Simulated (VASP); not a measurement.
Write the native input for VASP 6.6.1 that does the following.

| Quantity | Value |
| --- | --- |
| Task | single point |
| Functional | PBE |
| Potentials or basis | VASP PAW PBE potentials, release 64 (Mg, Zn, Te) |
| Cutoff | 600 eV |
| k mesh | 6 × 6 × 6 |
| Occupations | gaussian, width 0.01 eV |
| Spin | no spin polarisation |
| Dipole correction | no |
| Further INCAR settings | ALGO = Normal; EDIFF = 1e-06; NBANDS = 21 |

The structure of MgZnTe2 lies in POSCAR:

```
MgZnTe2
1.0
    2.2188780576      1.2810698439      7.3048485520
   -2.2188780576      1.2810698439      7.3048485520
    0.0000000000     -2.5621396877      7.3048485520
Mg Zn Te
1 1 2
Direct
    0.9995231910     -0.0004768090     -0.0004768090
    0.4999328939      0.4999328939      0.4999328939
    0.3789576326      0.3789576326      0.3789576326
    0.8715862825      0.8715862825      0.8715862825
```

The input as run:

INCAR

```
SYSTEM = MgZnTe2
  PREC = Accurate
  ENCUT = 600
  EDIFF = 1E-6
  ISMEAR = 0
  SIGMA = 0.01
  LREAL = .FALSE.
  LASPH = .TRUE.
  NELM = 120
  ALGO = Normal
  ISIF = 2
  LWAVE = .FALSE.
  LCHARG = .TRUE.
  GGA = PE
  LELF = .TRUE.
  LVHAR = .TRUE.
  NBANDS = 21
  GGA_COMPAT = .FALSE.
```

KPOINTS

```
Automatic mesh
0
G
  6 6 6
  0 0 0
```

Potentials or basis: VASP PAW PBE potentials, release 64 (Mg, Zn, Te).

Command:

```bash
$ cat potpaw_PBE.64/Mg/POTCAR potpaw_PBE.64/Zn/POTCAR potpaw_PBE.64/Te/POTCAR > POTCAR
$ mpirun -np 1 vasp_std > vasp.out
```

Results of the run:

- Pressure: 1.1 GPa
- Largest force: 0.049 eV/Å
- Band gap on the k mesh: 1.34 eV

Caveat: spin-orbit coupling is left out, which moves the levels of the heavy elements.

It took 4.6 min on 1 thread of AMD EPYC 7R43 64-Core Processor (Zen 3) (shared host), peak memory 0.57 GiB.
